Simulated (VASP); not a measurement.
A run of VASP 6.6.1:

File POSCAR:

```
MgI2
1.0
    4.1888061969      0.0000000000      0.0000000000
   -2.0944030984      3.6276125780      0.0000000000
    0.0000000000      0.0000000000     30.4147164568
Mg I
1 2
Direct
    0.0000000000      0.0000000000      0.2959093836
    0.3333333333      0.6666666667      0.3506551442
    0.6666666667      0.3333333333      0.2411636230
```

File INCAR.step1:

```
PREC = Accurate
ENCUT = 520
ISMEAR = 0
SIGMA = 0.01
LREAL = False
LASPH = True
NELM = 80
LDIPOL = True
IDIPOL = 3
DIPOL = 0.5 0.5 0.296
NBANDS = 15
GGA = PE
ALGO = Normal
EDIFF = 1E-4
LWAVE = True
LCHARG = False
```

INCAR.step2

```
PREC = Accurate
ENCUT = 520
EDIFF = 1E-6
ISMEAR = 0
SIGMA = 0.01
LREAL = False
LASPH = True
NELM = 80
ALGO = Normal
ISIF = 2
LWAVE = False
LCHARG = True
LDIPOL = True
IDIPOL = 3
DIPOL = 0.5 0.5 0.296
METAGGA = R2SCAN
LMIXTAU = True
LELF = True
LVHAR = True
LVACPOTAV = True
NBANDS = 15
ISTART = 1
```

File KPOINTS:

```
regular mesh
0
Gamma
  12 12 1
```

Potentials or basis: VASP PAW PBE potentials, release 64 (Mg, I).

Run with:

```sh
$ cat potpaw_PBE.64/Mg/POTCAR potpaw_PBE.64/I/POTCAR > POTCAR
$ cp INCAR.step1 INCAR
$ mpirun -np 1 vasp_std > vasp.out
$ cp INCAR.step2 INCAR
$ mpirun -np 1 vasp_std > vasp.out
```

Hardware: 1 thread of AMD EPYC 7R13 Processor (Zen 3) (shared host).

Q: How long does it take, and how much memory?

A: Run time: 11 min on 1 thread of AMD EPYC 7R13 Processor (Zen 3), with other jobs on the host, peak memory 0.65 GiB. Counts: k points 19.
